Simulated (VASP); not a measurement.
# K (Im-3m) in VASP: relaxation of cell and atoms with LDA

Aim: the relaxation of cell and atoms of K with LDA.

Everything below comes from runs of VASP 6.6.1. Logs are shortened: lines on timing, memory, paths and dates and some standing lists are left out, and cuts for length are marked.

**1. The cell of the first run**

The structure is cubic, space group Im-3m (No. 229). Conventional cell: a = 5.049 Å, b = 5.049 Å, c = 5.049 Å, α = 90.00°, β = 90.00°, γ = 90.00°. Within 5.7 Å of K (site symmetry m-3m) lie 14 K at 4.37 to 5.05 Å.

**2. Relaxation of cell and atoms, LDA**

Input file INCAR:

```
SYSTEM = K
ALGO = Normal
EDIFF = 1E-7
EDIFFG = -0.002
ENCUT = 500
GGA_COMPAT = .FALSE.
IBRION = 2
ISIF = 3
ISMEAR = 0
LASPH = .TRUE.
LCHARG = .FALSE.
LREAL = .FALSE.
LWAVE = .FALSE.
NELM = 120
NELMIN = 4
NSW = 100
PREC = Accurate
SIGMA = 0.1
```

Input file KPOINTS:

```
k-points
0
G
  12 12 12
  0 0 0
```

Input file POSCAR:

```
K
1.0
   -2.5247344620      2.5247344620      2.5247344620
    2.5247344620     -2.5247344620      2.5247344620
    2.5247344620      2.5247344620     -2.5247344620
K
1
Direct
    0.0000000000      0.0000000000      0.0000000000
```

Potentials or basis: VASP PAW LDA potentials, release 64 (K_sv).

On the command line:

```bash
$ cat potpaw_LDA.64/K_sv/POTCAR > POTCAR
$ mpirun -np 1 vasp_std > vasp.out
```

OUTCAR:

```text
SYSTEM = K
   EDIFF = 1E-7
   EDIFFG = -0.002
   ENCUT = 500
   IBRION = 2
   ISIF = 3
   ISMEAR = 0
   LASPH = .TRUE.
   LREAL = .FALSE.
   NELM = 120
   NELMIN = 4
   NSW = 100
   PREC = Accurate

 ion  position               nearest neighbor table
   1  0.000  0.000  0.000-

  LATTYP: Found a body centered cubic cell.
 ALAT       =     5.0494689240

  Lattice vectors:

 A1 = (  -2.5247344620,   2.5247344620,   2.5247344620)
 A2 = (   2.5247344620,  -2.5247344620,   2.5247344620)
 A3 = (   2.5247344620,   2.5247344620,  -2.5247344620)

Analysis of symmetry for initial positions (statically):
=====================================================================
 Subroutine PRICEL returns:
 Original cell was already a primitive cell.

 Routine SETGRP: Setting up the symmetry group for a
 body centered cubic supercell.

 Subroutine GETGRP returns: Found 48 space group operations
 (whereof 48 operations were pure point group operations)
 out of a pool of 48 trial point group operations.

The static configuration has the point symmetry O_h .

Analysis of symmetry for dynamics (positions and initial velocities):
=====================================================================
 Subroutine PRICEL returns:
 Original cell was already a primitive cell.

 Routine SETGRP: Setting up the symmetry group for a
 body centered cubic supercell.

 Subroutine GETGRP returns: Found 48 space group operations
 (whereof 48 operations were pure point group operations)
 out of a pool of 48 trial point group operations.

The dynamic configuration has the point symmetry O_h .

 Subroutine INISYM returns: Found 48 space group operations
 (whereof 48 operations are pure point group operations),
 and found     1 'primitive' translations

----------------------------------------------------------------------------------------

                                     Primitive cell

  volume of cell :      64.3735

  direct lattice vectors                    reciprocal lattice vectors
    -2.524734462  2.524734462  2.524734462     0.000000000  0.198040629  0.198040629
     2.524734462 -2.524734462  2.524734462     0.198040629  0.000000000  0.198040629
     2.524734462  2.524734462 -2.524734462     0.198040629  0.198040629  0.000000000

  length of vectors
     4.372968364  4.372968364  4.372968364     0.280071743  0.280071743  0.280071743

  position of ions in fractional coordinates (direct lattice)
     0.000000000  0.000000000  0.000000000

  ion indices of the primitive-cell ions
   primitive index   ion index
                 1           1

----------------------------------------------------------------------------------------

 KPOINTS: k-points

Automatic generation of k-mesh.
 Grid dimensions read from file:
 generate k-points for:   12   12   12

 Generating k-lattice:

  Cartesian coordinates                     Fractional coordinates (reciprocal lattice)
     0.000000000  0.016503386  0.016503386     0.083333333  0.000000000  0.000000000
     0.016503386  0.000000000  0.016503386     0.000000000  0.083333333  0.000000000
     0.016503386  0.016503386  0.000000000     0.000000000  0.000000000  0.083333333

  Length of vectors
     0.023339312  0.023339312  0.023339312

  Shift w.r.t. Gamma in fractional coordinates (k-lattice)
     0.000000000  0.000000000  0.000000000

 Subroutine IBZKPT returns following result:
 ===========================================

 Found     72 irreducible k-points:

 Following reciprocal coordinates:
            Coordinates               Weight
  0.000000  0.000000  0.000000      1.000000
  0.083333  0.000000  0.000000     12.000000
  0.166667  0.000000  0.000000     12.000000
  0.250000  0.000000  0.000000     12.000000
  0.333333  0.000000  0.000000     12.000000
  0.416667  0.000000  0.000000     12.000000
[... 16 lines left out ...]
  0.333333  0.083333  0.083333     24.000000
  0.416667  0.083333  0.083333     12.000000
 [... further k-points ...]
   k-points           NKPTS =     72   k-points in BZ     NKDIM =     72   number of bands    NBANDS=      8
   number of dos      NEDOS =    301   number of ions     NIONS =      1
   total plane-waves  NPLWV =  32768
   dimension x,y,z NGX =    32 NGY =   32 NGZ =   32
   dimension x,y,z NGXF=    64 NGYF=   64 NGZF=   64
   ions per type =               1
   NGX,Y,Z   is equivalent  to a cutoff of  12.17, 12.17, 12.17 a.u.
   NGXF,Y,Z  is equivalent  to a cutoff of  24.33, 24.33, 24.33 a.u.
 SYSTEM =  K
   PREC   = accura    normal or accurate (medium, high low for compatibility)
   ISTART =      0    job   : 0-new  1-cont  2-samecut
   ICHARG =      2    charge: 1-file 2-atom 10-const
   ISPIN  =      1    spin polarized calculation?
   LNONCOLLINEAR =      F non collinear calculations
   LSORBIT =      F    spin-orbit coupling
   LASPH  =      T    aspherical Exc in radial PAW
   ENCUT  =  500.0 eV  36.75 Ry    6.06 a.u.   7.97  7.97  7.97*2*pi/ulx,y,z
   NELM   =    120;   NELMIN=  4; NELMDL= -5     # of ELM steps
   EDIFF  = 0.1E-06   stopping-criterion for ELM
   LREAL  =      F    real-space projection
   EDIFFG = -.2E-02   stopping-criterion for IOM
   NSW    =    100    number of steps for IOM
   IBRION =      2    ionic relax: 0-MD 1-quasi-New 2-CG
   NFREE  =      1    steps in history (QN), initial steepest desc. (CG)
   ISIF   =      3    stress and relaxation
   ISYM   =      2    0-nonsym 1-usesym 2-fastsym
   POTIM  = 0.5000    time-step for ionic-motion
   TEBEG  =    0.0;   TEEND  =   0.0 temperature during run
   PSTRESS=    0.0 pullay stress
   NELECT =       9.0000    total number of electrons
   NUPDOWN=      -1.0000    fix difference up-down
   EMIN   =  10.00;   EMAX   =-10.00  energy-range for DOS
   EFERMI =   0.00;   METHOD = LEGACY
   ISMEAR =     0;   SIGMA  =   0.10  broadening in eV -4-tet -1-fermi 0-gaus
   EFERMI_NEDOS =   21; number of points for ismear=-14 and -15
   IALGO  =     38    algorithm
   IMIX   =      4    mixing-type and parameters
     AMIX     =   0.40;   BMIX     =  1.00
     AMIX_MAG =   1.60;   BMIX_MAG =  1.00
  volume/ion in A,a.u.               =      64.37       434.41
  Fermi-wavevector in a.u.,A,eV,Ry     =   0.849676  1.605655  9.822714  0.721949
  Thomas-Fermi vector in A             =   1.965534
   LORBIT       =      0    0 simple, 1 ext, 2 COOP (PROOUT), +10 PAW based schemes
   GGA     = CA    functional components
   LHFCALC =     F    Hartree Fock is set to
   AEXX    =    0.0000 exact exchange contribution
   IVDW    =     0    specifies the selected vdW correction
   LEPSILON=     F    determine dielectric tensor
   LRPA    =     F    only Hartree local field effects (RPA)
 conjugate gradient relaxation of ions
 non-spin polarized calculation
 Gauss-broadening in eV      SIGMA  =   0.10
  energy-cutoff  :      500.00
  volume of cell :       64.37
 maximum number of plane-waves:      1664
   NGX = 15   NGY = 15   NGZ = 15

--------------------------------------- Ionic step        1  -------------------------------------------

 number of electron       8.9999998 magnetization

 Free energy of the ion-electron system (eV)
  ---------------------------------------------------
  ext. energy  EPLUGINS =         0.00000000
  ---------------------------------------------------
  free energy    TOTEN  =        -1.16567739 eV

  energy without entropy =       -1.16093768  energy(sigma->0) =       -1.16330753

------------------------ aborting loop because EDIFF is reached ----------------------------------------

  FORCE on cell =-STRESS in cart. coord.  units (eV):
  Direction    XX          YY          ZZ          XY          YZ          ZX
  --------------------------------------------------------------------------------------
  -------------------------------------------------------------------------------------
  Total       -0.0121315     -0.0121315     -0.0121315     -0.0000000      0.0000000     -0.0000000
  in kB       -0.3019373     -0.3019373     -0.3019373     -0.0000000      0.0000000     -0.0000000
  external PRESSURE =      -0.3019373 kB  Pullay stress =       0.0000000 kB
[... 55 lines left out ...]
  energy  without entropy=       -1.1609573271  energy(sigma->0) =       -1.16332614

--------------------------------------- Ionic step        3  -------------------------------------------

 number of electron       8.9999998 magnetization

 Free energy of the ion-electron system (eV)
  ---------------------------------------------------
  ext. energy  EPLUGINS =         0.00000000
  ---------------------------------------------------
  free energy    TOTEN  =        -1.16571331 eV

  energy without entropy =       -1.16097970  energy(sigma->0) =       -1.16334651

 E-fermi :  -0.0074     XC(G=0):  -6.2378

 val. band max:       -0.0254203508   @ k =   0.2500   0.2500   0.0000
 cond. band min:       0.0392997496   @ k =   0.3333   0.1667   0.0000
 fundamental gap:      0.0647201005
 Fermi energy:        -0.0074423231

 k-point     1 :       0.0000    0.0000    0.0000
  band No.  band energies     occupation
      1     -31.7365      2.00000
      2     -15.4027      2.00000
      3     -15.4027      2.00000
      4     -15.4027      2.00000
      5      -2.3642      2.00000
      6       4.2877      0.00000
      7       4.2877      0.00000
      8       4.2877      0.00000
[... 243 lines left out ...]
 k-point    24 :       0.4167    0.0833    0.0833
  band No.  band energies     occupation
      1     -31.7278      2.00000
      2     -15.5091      2.00000
      3     -15.4449      2.00000
      4     -15.4102      2.00000
      5       0.5929      0.00000
      6       0.8933      0.00000
      7       2.7619      0.00000
      8       4.8949      0.00000

 [... further k-points ...]

------------------------ aborting loop because EDIFF is reached ----------------------------------------

  FORCE on cell =-STRESS in cart. coord.  units (eV):
  Direction    XX          YY          ZZ          XY          YZ          ZX
  --------------------------------------------------------------------------------------
  -------------------------------------------------------------------------------------
  Total       -0.0014286     -0.0014286     -0.0014286      0.0000000     -0.0000000      0.0000000
  in kB       -0.0357408     -0.0357408     -0.0357408      0.0000000     -0.0000000      0.0000000
  external PRESSURE =      -0.0357408 kB  Pullay stress =       0.0000000 kB
[... 16 lines left out ...]
  FREE ENERGIE OF THE ION-ELECTRON SYSTEM (eV)
  ---------------------------------------------------
  free  energy   TOTEN  =        -1.1657133146 eV

  energy  without entropy=       -1.1609797043  energy(sigma->0) =       -1.16334651

 reached required accuracy - stopping structural energy minimisation
```

Wall time 26 s (1 thread of Intel Xeon 8481C, shared host); peak memory 0.18 GiB.

Results:

* Free energy: -1.1657 eV
* Relaxed volume: 64.04 Å³/atom
* Relaxed cell: a = 4.365 Å, b = 4.365 Å, c = 4.365 Å, α = 109.47°, β = 109.47°, γ = 109.47°
* Space group after relaxing (to 0.1 Å): Im-3m (No. 229)
* Energy gained by relaxing: 0.0 meV/atom
* Ionic steps: 3
* Pressure after relaxing: 0.0 GPa
* Band gap on the k mesh: zero (an odd number of electrons rules out a gap without spin polarisation)

Final structure:
```
CELL_PARAMETERS angstrom
-2.52038 2.52038 2.52038
2.52038 -2.52038 2.52038
2.52038 2.52038 -2.52038
ATOMIC_POSITIONS crystal
K 0.00000 0.00000 0.00000
```

LDA usually gives volumes a few per cent too small. Zero-point motion and thermal expansion aren't in these numbers.

The gap in the log of VASP goes by the Fermi energy; the results here count the filled bands.